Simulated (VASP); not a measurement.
Here is a VASP 6.6.1 calculation.

File INCAR:

```
SYSTEM = Cs2In
PREC = Accurate
ENCUT = 500
EDIFF = 1E-6
ISMEAR = 0
SIGMA = 0.1
LREAL = .False.
LASPH = .True.
NELM = 120
ALGO = Normal
ISIF = 2
LWAVE = .False.
LCHARG = .False.
GGA = PE
NBANDS = 22
GGA_COMPAT = .False.
```

KPOINTS

```
regular mesh
0
Gamma
  6 6 6
  0 0 0
```

Contents of POSCAR:

```
Cs2In
1.0
    2.2495730246      1.2987915913      6.7942860042
   -2.2495730246      1.2987915913      6.7942860042
    0.0000000000     -2.5975831827      6.7942860042
Cs In
2 1
Direct
    0.7500000000      0.7500000000      0.7500000000
    0.2500000000      0.2500000000      0.2500000000
    0.0000000000      0.0000000000      0.0000000000
```

Potentials or basis: VASP PAW PBE potentials, release 64 (Cs_sv, In_d).

Command:

```console
$ cat potpaw_PBE.64/Cs_sv/POTCAR potpaw_PBE.64/In_d/POTCAR > POTCAR
$ mpirun -np 1 vasp_std > vasp.out
```

Predict the pressure.

13.1 GPa.

Estimate the largest force.

2.310 eV/Å.

Predict the band gap on the k mesh.

zero (an odd number of electrons rules out a gap without spin polarisation).

Stress tensor (GPa, compression positive):
```
13.56  0.00  0.00
 0.00 13.56  0.00
 0.00  0.00 12.24
```

Caveat: the cell stands under pressure; spin-orbit coupling is left out, which moves the levels of the heavy elements; forces of over 1 eV/Å act on the atoms, so gaps and moduli don't describe the material at rest.

The PBE single point behind this (3 atoms in its input) took 3.8 min of wall time on one MPI rank of Intel Xeon (Emerald Rapids). The host was shared with other jobs, which can slow a run.
